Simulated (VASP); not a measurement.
# Si19N23 (a cell with a defect) in VASP: electric field gradients with revPBE

Aim: the electric field gradients of Si19N23 (a cell with a defect) with revPBE.

Everything below comes from runs of VASP 6.6.1. Logs are shortened: lines on timing, memory, paths and dates and some standing lists are left out, and cuts for length are marked.

## 1. The cell of the first run

The cell holds a defect, 42 atoms: a = 7.595 Å, b = 7.595 Å, c = 8.707 Å, α = 90.00°, β = 90.00°, γ = 120.00°.

## 2. Electric field gradients, revPBE

INCAR reads:

```
  PREC = Accurate
  ENCUT = 520
  EDIFF = 1E-8
  ISMEAR = -1
  SIGMA = 0.01
  LREAL = F
  LASPH = T
  NELM = 120
  ALGO = Normal
  ISIF = 2
  LWAVE = F
  LCHARG = F
  GGA = RE
  LEFG = T
  NELECT = 192.0
  NBANDS = 122
  GGA_COMPAT = F
```

KPOINTS reads:

```
regular mesh
0
Gamma
  3 3 2
```

POSCAR reads:

```
Si19N23
1.0
    7.5950000000      0.0000000000      0.0000000000
   -3.7975000000      6.5774629417      0.0000000000
    0.0000000000      0.0000000000      8.7069000000
Si N
19 23
Direct
    0.7687000000      0.1744000000      0.0833333333
    0.7687000000      0.1744000000      0.4166666667
    0.7687000000      0.1744000000      0.7500000000
    0.5943000000      0.7687000000      0.2500000000
    0.5943000000      0.7687000000      0.5833333333
    0.5943000000      0.7687000000      0.9166666667
    0.8256000000      0.5943000000      0.0833333333
    0.8256000000      0.5943000000      0.4166666667
    0.8256000000      0.5943000000      0.7500000000
    0.2313000000      0.8256000000      0.2500000000
    0.2313000000      0.8256000000      0.5833333333
    0.2313000000      0.8256000000      0.9166666667
    0.4057000000      0.2313000000      0.0833333333
    0.4057000000      0.2313000000      0.4166666667
    0.4057000000      0.2313000000      0.7500000000
    0.1744000000      0.4057000000      0.2500000000
    0.1744000000      0.4057000000      0.5833333333
    0.1744000000      0.4057000000      0.9166666667
    0.0297000000      0.3295000000      0.0883333333
    0.0297000000      0.3295000000      0.4216666667
    0.0297000000      0.3295000000      0.7550000000
    0.7002000000      0.0297000000      0.2550000000
    0.7002000000      0.0297000000      0.5883333333
    0.7002000000      0.0297000000      0.9216666667
    0.6705000000      0.7002000000      0.0883333333
    0.6705000000      0.7002000000      0.4216666667
    0.6705000000      0.7002000000      0.7550000000
    0.9703000000      0.6705000000      0.2550000000
    0.9703000000      0.6705000000      0.5883333333
    0.9703000000      0.6705000000      0.9216666667
    0.2998000000      0.9703000000      0.0883333333
    0.2998000000      0.9703000000      0.4216666667
    0.2998000000      0.9703000000      0.7550000000
    0.3295000000      0.2998000000      0.2550000000
    0.3295000000      0.2998000000      0.5883333333
    0.3295000000      0.2998000000      0.9216666667
    0.3333333333      0.6666666667      0.0781333333
    0.3333333333      0.6666666667      0.4114666667
    0.3333333333      0.6666666667      0.7448000000
    0.6666666667      0.3333333333      0.2448000000
    0.6666666667      0.3333333333      0.5781333333
    0.6666666667      0.3333333333      0.9114666667
```

Potentials or basis: VASP PAW PBE potentials, release 64 (Si, N).

On the command line:

```console
$ cat potpaw_PBE.64/Si/POTCAR potpaw_PBE.64/N/POTCAR > POTCAR
$ mpirun -np 1 vasp_std > vasp.out
```

OUTCAR:

```text
PREC = Accurate
   ENCUT = 520
   EDIFF = 1E-8
   ISMEAR = -1
   LREAL = F
   LASPH = T
   NELM = 120
   ISIF = 2
   GGA = RE
   NELECT = 192.0

 ion  position               nearest neighbor table
   1  0.769  0.174  0.083-  24 1.70  19 1.73  22 1.77  40 2.23  42 2.29   3 2.90   2 2.90   7 3.00
                            13 3.00   6 3.05  18 3.05   4 3.05  16 3.05
   2  0.769  0.174  0.417-  22 1.70  20 1.73  23 1.77  41 2.23  40 2.29   3 2.90   1 2.90   8 3.00
                            14 3.00   5 3.05  17 3.05   4 3.05  16 3.05
   3  0.769  0.174  0.750-  23 1.70  21 1.73  24 1.77  42 2.23  41 2.29   2 2.90   1 2.90   9 3.00
                            15 3.00   6 3.05   5 3.05  18 3.05  17 3.05
   4  0.594  0.769  0.250-  25 1.70  22 1.73  26 1.77  38 2.23  37 2.29   6 2.90   5 2.90  16 3.00
                            10 3.00   2 3.05   1 3.05   8 3.05   7 3.05
   5  0.594  0.769  0.583-  26 1.70  23 1.73  27 1.77  39 2.23  38 2.29   4 2.90   6 2.90  17 3.00
                            11 3.00   2 3.05   8 3.05   3 3.05   9 3.05
   6  0.594  0.769  0.917-  27 1.70  24 1.73  25 1.77  37 2.23  39 2.29   4 2.90   5 2.90  18 3.00
                            12 3.00   1 3.05   7 3.05   3 3.05   9 3.05
   7  0.826  0.594  0.083-  30 1.70  25 1.73  28 1.77  40 2.23  42 2.29   9 2.90   8 2.90   1 3.00
                            13 3.00  12 3.05   6 3.05  10 3.05   4 3.05  19 3.09
   8  0.826  0.594  0.417-  28 1.70  26 1.73  29 1.77  41 2.23  40 2.29   9 2.90   7 2.90   2 3.00
                            14 3.00  11 3.05   5 3.05  10 3.05   4 3.05
   9  0.826  0.594  0.750-  29 1.70  27 1.73  30 1.77  42 2.23  41 2.29   8 2.90   7 2.90   3 3.00
                            15 3.00  11 3.05  12 3.05   5 3.05   6 3.05
  10  0.231  0.826  0.250-  31 1.70  28 1.73  32 1.77  38 2.23  37 2.29  12 2.90  11 2.90  16 3.00
                             4 3.00  13 3.05  14 3.05   7 3.05   8 3.05
  11  0.231  0.826  0.583-  32 1.70  29 1.73  33 1.77  39 2.23  38 2.29  10 2.90  12 2.90  17 3.00
                             5 3.00  14 3.05   8 3.05  15 3.05   9 3.05
  12  0.231  0.826  0.917-  33 1.70  30 1.73  31 1.77  37 2.23  39 2.29  10 2.90  11 2.90  18 3.00
                             6 3.00  13 3.05   7 3.05  15 3.05   9 3.05
  13  0.406  0.231  0.083-  36 1.70  31 1.73  34 1.77  40 2.23  42 2.29  15 2.90  14 2.90   7 3.00
                             1 3.00  12 3.05  18 3.05  10 3.05  16 3.05
  14  0.406  0.231  0.417-  34 1.70  32 1.73  35 1.77  41 2.23  40 2.29  15 2.90  13 2.90   8 3.00
                             2 3.00  11 3.05  17 3.05  10 3.05  16 3.05
  15  0.406  0.231  0.750-  35 1.70  33 1.73  36 1.77  42 2.23  41 2.29  14 2.90  13 2.90   9 3.00
                             3 3.00  12 3.05  11 3.05  18 3.05  17 3.05
  16  0.174  0.406  0.250-  19 1.70  34 1.73  20 1.77  38 2.23  37 2.29  18 2.90  17 2.90  10 3.00
                             4 3.00   2 3.05   1 3.05  14 3.05  13 3.05
  17  0.174  0.406  0.583-  20 1.70  35 1.73  21 1.77  39 2.23  38 2.29  16 2.90  18 2.90  11 3.00
                             5 3.00   2 3.05  14 3.05   3 3.05  15 3.05
  18  0.174  0.406  0.917-  21 1.70  36 1.73  19 1.77  37 2.23  39 2.29  16 2.90  17 2.90  12 3.00
                             6 3.00   1 3.05  13 3.05   3 3.05  15 3.05
  19  0.030  0.330  0.088-  16 1.70   1 1.73  18 1.77  37 2.45   7 3.09
  20  0.030  0.330  0.422-  17 1.70   2 1.73  16 1.77
  21  0.030  0.330  0.755-  18 1.70   3 1.73  17 1.77
  22  0.700  0.030  0.255-   2 1.70   4 1.73   1 1.77
  23  0.700  0.030  0.588-   3 1.70   5 1.73   2 1.77
  24  0.700  0.030  0.922-   1 1.70   6 1.73   3 1.77
  25  0.670  0.700  0.088-   4 1.70   7 1.73   6 1.77
[... 9 lines left out ...]
  35  0.330  0.300  0.588-  15 1.70  17 1.73  14 1.77
  36  0.330  0.300  0.922-  13 1.70  18 1.73  15 1.77
  37  0.333  0.667  0.078-  12 2.23  18 2.23   6 2.23  10 2.29  16 2.29   4 2.29  19 2.45
  38  0.333  0.667  0.411-  10 2.23  16 2.23   4 2.23  11 2.29  17 2.29   5 2.29
  39  0.333  0.667  0.745-  11 2.23  17 2.23   5 2.23  12 2.29  18 2.29   6 2.29
  40  0.667  0.333  0.245-   1 2.23   7 2.23  13 2.23   2 2.29   8 2.29  14 2.29
  41  0.667  0.333  0.578-   2 2.23   8 2.23  14 2.23   3 2.29   9 2.29  15 2.29
  42  0.667  0.333  0.911-   3 2.23   9 2.23  15 2.23   1 2.29   7 2.29  13 2.29

  LATTYP: Found a hexagonal cell.
 ALAT       =     7.5950000000
 C/A-ratio  =     1.1463989467

  Lattice vectors:

 A1 = (   7.5950000000,   0.0000000000,   0.0000000000)
 A2 = (  -3.7975000000,   6.5774629417,   0.0000000000)
 A3 = (   0.0000000000,   0.0000000000,   8.7069000000)

Analysis of symmetry for initial positions (statically):
=====================================================================
 Subroutine PRICEL returns:
 Original cell was already a primitive cell.

 Routine SETGRP: Setting up the symmetry group for a
 hexagonal supercell.

 Subroutine GETGRP returns: Found  1 space group operations
 (whereof  1 operations were pure point group operations)
 out of a pool of 24 trial point group operations.

The static configuration has the point symmetry C_1 .

Analysis of symmetry for dynamics (positions and initial velocities):
[... 201 lines left out ...]
   GGA     = RE    functional components
   LHFCALC =     F    Hartree Fock is set to
   AEXX    =    0.0000 exact exchange contribution
   IVDW    =     0    specifies the selected vdW correction
   LEPSILON=     F    determine dielectric tensor
   LRPA    =     F    only Hartree local field effects (RPA)
 non-spin polarized calculation
  energy-cutoff  :      520.00
  volume of cell :      434.96
 maximum number of plane-waves:     11835
   NGX = 29   NGY = 29   NGZ = 33

 number of electron     191.9999994 magnetization

 Free energy of the ion-electron system (eV)
  ---------------------------------------------------
  ext. energy  EPLUGINS =         0.00000000
  ---------------------------------------------------
  free energy    TOTEN  =      -272.24666225 eV

  energy without entropy =     -272.24653338  energy(sigma->0) =     -272.24659782

 E-fermi :   8.8608     XC(G=0): -10.9905

 val. band max:        8.8141768711   @ k =   0.0000   0.0000   0.0000
 cond. band min:       8.9065860252   @ k =   0.0000   0.0000   0.5000
 fundamental gap:      0.0924091541
 Fermi energy:         8.8607620706

 k-point     1 :       0.0000    0.0000    0.0000
  band No.  band energies     occupation
      1     -10.8953      2.00000
      2      -9.6935      2.00000
      3      -9.6343      2.00000
      4      -9.5986      2.00000
      5      -9.4674      2.00000
      6      -8.8939      2.00000
[... 1099 lines left out ...]
    107      12.3505      0.00000
    108      12.4136      0.00000
 [bands above 108 left out]

------------------------ aborting loop because EDIFF is reached ----------------------------------------

  FORCE on cell =-STRESS in cart. coord.  units (eV):
  Direction    XX          YY          ZZ          XY          YZ          ZX
  --------------------------------------------------------------------------------------
  -------------------------------------------------------------------------------------
  Total       90.5501071     69.4727577     -2.1422896     24.6683385      1.7825629      2.9062992
  in kB      333.5414452    255.9029995     -7.8911268     90.8658591      6.5660730     10.7053571
  external PRESSURE =     193.8511060 kB  Pullay stress =       0.0000000 kB

 VOLUME and BASIS-vectors are now :
 -----------------------------------------------------------------------------
  energy-cutoff  :      520.00
  volume of cell :      434.96
      direct lattice vectors                 reciprocal lattice vectors
     7.595000000  0.000000000  0.000000000     0.131665569  0.076017152  0.000000000
    -3.797500000  6.577462942  0.000000000     0.000000000  0.152034304  0.000000000
     0.000000000  0.000000000  8.706900000     0.000000000  0.000000000  0.114851440

 POSITION                                       TOTAL-FORCE (eV/Angst)
 -----------------------------------------------------------------------------------
      5.17599      1.14711      0.72557       -15.050115     -9.132192      0.905256
      5.17599      1.14711      3.62788        -1.147398      1.641272      1.215365
      5.17599      1.14711      6.53017        -1.134503      1.679021      1.662908
      1.59457      5.05610      2.17672        -2.111905     -0.151039      1.440482
      1.59457      5.05610      5.07902        -2.122344     -0.395794      1.408823
      1.59457      5.05610      7.98133        -2.125423     -0.129774      1.466070
[... 34 lines left out ...]
      3.79750      2.19249      5.03375         0.034888      0.000934     -1.148770
      3.79750      2.19249      7.93605        -0.600857      0.044315     -2.029576
 -----------------------------------------------------------------------------------
    total drift:                                0.000044     -0.000040     -0.000022

  FREE ENERGIE OF THE ION-ELECTRON SYSTEM (eV)
  ---------------------------------------------------
  free  energy   TOTEN  =      -272.2466622528 eV

  energy  without entropy=     -272.2465333812  energy(sigma->0) =     -272.24659782

 Electric field gradients (V/A^2)
---------------------------------------------------------------------
 ion       V_xx      V_yy      V_zz      V_xy      V_xz      V_yz
---------------------------------------------------------------------
   1       1.233   -26.875    25.643   -95.010    -4.485   -16.213
   2      28.487    -3.093   -25.394   -41.400    -1.134   -15.517
   3      28.824    -3.200   -25.624   -40.848     0.363   -15.206
   4      39.088   -13.043   -26.045    35.488    13.135    -8.724
   5      40.174   -13.233   -26.941    35.145    13.010    -8.230
   6      37.660   -12.669   -24.991    34.774    13.746    -7.120
[... 34 lines left out ...]
  41     -25.646   -20.325    45.972     0.144    -0.363    -0.028
  42     -27.198   -18.570    45.768     1.334    -4.552     0.608
---------------------------------------------------------------------

 Electric field gradients after diagonalization (V/A^2)
 (convention: |V_zz| > |V_xx| > |V_yy|)
----------------------------------------------------------------------
 ion       V_xx      V_yy      V_zz     asymmetry (V_yy - V_xx)/ V_zz
----------------------------------------------------------------------
   1      84.127    26.439  -110.566       0.522
   2     -42.524   -15.245    57.769       0.472
   3     -41.318   -16.333    57.650       0.433
   4     -42.718   -15.076    57.794       0.478
   5     -42.370   -16.007    58.377       0.452
   6     -40.932   -15.507    56.438       0.450
[... 34 lines left out ...]
  41     -25.652   -20.321    45.973       0.116
  42     -27.686   -18.368    46.055       0.202
----------------------------------------------------------------------

           NMR quadrupolar parameters

 Cq : quadrupolar parameter    Cq=e*Q*V_zz/h
 eta: asymmetry parameters     (V_yy - V_xx)/ V_zz
 Q  : nuclear electric quadrupole moment in mb (millibarn)
----------------------------------------------------------------------
 ion       Cq(MHz)       eta       Q (mb)
----------------------------------------------------------------------
   1      -0.267       0.522       1.000
   2       0.140       0.472       1.000
   3       0.139       0.433       1.000
   4       0.140       0.478       1.000
   5       0.141       0.452       1.000
   6       0.136       0.450       1.000
[... 34 lines left out ...]
  41       0.111       0.116       1.000
  42       0.111       0.202       1.000
----------------------------------------------------------------------
```

It took 75 min on 1 thread of Intel Xeon 8259CL, shared host; peak memory 0.73 GiB.

Results:

| Item | Value |
| --- | --- |
| Free energy | -272.2467 eV |
| Largest force | 21.660 eV/Å |
| Largest electric field gradient by atom | Si -110.6, +57.8, +57.6, +58.4, +56.4, +57.1, +56.9, +58.5, +58.6, +57.4, +54.2, +54.7, -129.0, +59.8, -113.6, +107.9 (each value once); N -38.8, -38.7, -39.7, -44.1, -39.1, -44.9, -44.3, -44.4, -45.5, -45.7, -45.0, -44.8, -42.0, -43.1, +41.2, +46.0, +46.2, +46.8, +46.1 (each value once) V/Å² |

Forces in eV/Å, atoms in the order of the input:
```
Si  -15.050  -9.132   0.905
Si   -1.147   1.641   1.215
Si   -1.135   1.679   1.663
Si   -2.112  -0.151   1.440
Si   -2.122  -0.396   1.409
Si   -2.125  -0.130   1.466
Si   -0.059  -2.486   1.472
Si   -0.506  -2.196   1.247
Si   -0.491  -2.214   1.619
Si    1.497  -1.506   1.489
Si    1.533  -1.507   1.429
Si    1.506  -1.432   1.438
Si    1.828   0.641   1.461
Si    2.099   0.780   1.176
Si    2.071   0.781   1.686
Si    9.414   6.768  18.296
Si    0.041   1.537   1.393
Si    7.077   5.375 -12.234
Si   -3.505   0.536  -3.810
N    -1.437  -1.773   0.236
N    -1.355  -1.665  -2.426
N    -0.085  -2.985  -0.194
N     0.565  -2.337  -1.043
N     0.052  -2.914  -1.847
N     2.214  -0.644  -1.054
N     2.241  -0.565  -0.965
N     2.232  -0.569  -1.127
N     1.368   2.015  -0.789
N     1.560   1.709  -1.053
N     1.427   2.034  -1.320
N    -0.628   2.075  -1.054
N    -0.680   2.120  -0.967
N    -0.673   2.113  -1.125
N    -1.308   0.551  -0.489
N    -2.111   0.532  -1.055
N    -1.285   0.502  -1.611
N     0.361   1.040  -1.329
N     0.021   0.060  -0.933
N    -0.038   0.011  -1.280
N    -0.689   0.054  -0.158
N     0.035   0.001  -1.149
N    -0.601   0.044  -2.030
```

Electric field gradients, principal values (V/Å²):
```tsv
atom	least	middle	greatest (by size)
1 Si	26.439	84.127	-110.566
2 Si	-15.245	-42.524	57.769
3 Si	-16.333	-41.318	57.650
4 Si	-15.076	-42.718	57.794
5 Si	-16.007	-42.370	58.377
6 Si	-15.507	-40.932	56.438
7 Si	-16.269	-42.134	58.403
8 Si	-15.510	-41.621	57.131
9 Si	-15.601	-41.283	56.884
10 Si	-15.911	-42.543	58.454
11 Si	-15.841	-41.972	57.813
12 Si	-16.396	-42.206	58.601
13 Si	-15.841	-41.550	57.391
14 Si	-12.149	-42.073	54.222
15 Si	-16.646	-38.044	54.690
16 Si	28.102	100.910	-129.012
17 Si	-17.429	-42.341	59.770
18 Si	9.151	104.470	-113.621
19 Si	-37.375	-70.482	107.857
20 N	15.369	23.385	-38.754
21 N	17.088	21.653	-38.741
22 N	12.588	27.134	-39.721
23 N	14.911	29.210	-44.121
24 N	13.039	26.041	-39.080
25 N	14.550	30.365	-44.915
26 N	13.598	30.686	-44.285
27 N	13.566	30.806	-44.373
28 N	15.423	30.111	-45.533
29 N	14.810	30.099	-44.908
30 N	15.715	30.010	-45.725
31 N	14.494	30.492	-44.986
32 N	13.713	31.045	-44.758
33 N	13.732	31.102	-44.834
34 N	10.505	31.532	-42.037
35 N	14.698	29.582	-44.281
36 N	11.231	31.841	-43.071
37 N	-17.927	-23.308	41.235
38 N	-20.243	-25.754	45.996
39 N	-20.695	-25.555	46.250
40 N	-17.771	-29.077	46.848
41 N	-20.321	-25.652	45.973
42 N	-18.368	-27.686	46.055
```

Caveat: the cell carries a net charge on a neutralising background, which shifts energy and pressure; the cell is charged against a uniform background, so pressure and absolute levels hang on convention; without QUAD_EFG the Cq values of the log hold for a quadrupole moment of 1 mb, not for the nuclei; the PAW data sets were made with another functional, which shifts forces and pressure a little.
